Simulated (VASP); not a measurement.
**CaMg: relaxation of the atoms with PBE**

System: CaMg, a slab with vacuum.

```xyz
8
Lattice="4.0274 0.0000 0.0000 0.0000 5.5796 0.0000 0.0000 0.0000 26.3620" Properties=species:S:1:pos:R:3 pbc="T T T"
Ca    0.0000    1.5707    9.0000
Ca    0.0000    4.4776   11.7873
Ca    0.0000    1.8050   14.5747
Ca    0.0000    4.7120   17.3620
Mg    2.0137    4.3605    9.0000
Mg    2.0137    1.6878   11.7873
Mg    2.0137    4.5948   14.5747
Mg    2.0137    1.9222   17.3620
```

```yaml
Program: VASP 6.6.1
Task: relaxation of the atoms
Functional: PBE
Potentials_or_basis: VASP PAW PBE potentials, release 64 (Ca_sv, Mg)
Cutoff: 520 eV
k_mesh: 7 × 5 × 1
Occupations: gaussian, width 0.1 eV
Spin: no spin polarisation
Dipole_correction: yes
Atoms_held_fixed_from_0: "[0, 1, 4, 5]"
Further_INCAR_settings: ALGO = Normal; EDIFF = 1e-07; NELMDL = -8; IBRION = 2; EDIFFG = -0.04; NSW = 60
```

```
Energy gained by relaxing : 1.6 meV/atom
Ionic steps               : 9
Band gap on the k mesh    : zero (bands 24 and 25 overlap by 0.27 eV)
```

Step by step:
```
step  energy change (eV)  largest force on free atoms (eV/Å)  pressure (GPa)
   1              0.0000                              0.1365           -0.20
   2             -0.0013                              0.1276           -0.20
   3             -0.0043                              0.1013           -0.20
   4             -0.0067                              0.0765           -0.18
   5             -0.0080                              0.0721           -0.18
   6             -0.0107                              0.0599           -0.17
   7             -0.0113                              0.0747           -0.15
   8             -0.0118                              0.0542           -0.16
   9             -0.0129                              0.0170           -0.15
```

Final structure:
```yaml
crystal:
  lattice:
    - [4.02737, 0.00000, 0.00000]
    - [0.00000, 5.57959, 0.00000]
    - [0.00000, 0.00000, 26.36201]
  atoms:
    - { symbol: Ca, position: [0.00000, 0.28150, 0.34140] }
    - { symbol: Ca, position: [0.00000, 0.80250, 0.44713] }
    - { symbol: Ca, position: [0.00000, 0.32295, 0.55162] }
    - { symbol: Ca, position: [0.00000, 0.83536, 0.65921] }
    - { symbol: Mg, position: [0.50000, 0.78150, 0.34140] }
    - { symbol: Mg, position: [0.50000, 0.30250, 0.44713] }
    - { symbol: Mg, position: [0.50000, 0.82469, 0.55489] }
    - { symbol: Mg, position: [0.50000, 0.33639, 0.65225] }
```

Levels at points of the mesh, in eV from the Fermi level:
```tsv
k point	band 20	band 21	band 22	band 23	band 24	band 25	band 26	band 27	band 28	band 29
(0.00, 0.00, 0.00)	-2.17	-0.45	-0.23	-0.18	-0.01	0.05	0.65	0.69	0.95	1.08
```

Wall time 19 min on 4 MPI ranks on Intel(R) Xeon(R) Platinum 8375C CPU @ 2.90GHz (Ice Lake), with other jobs on the host, peak memory 0.71 GiB a rank.
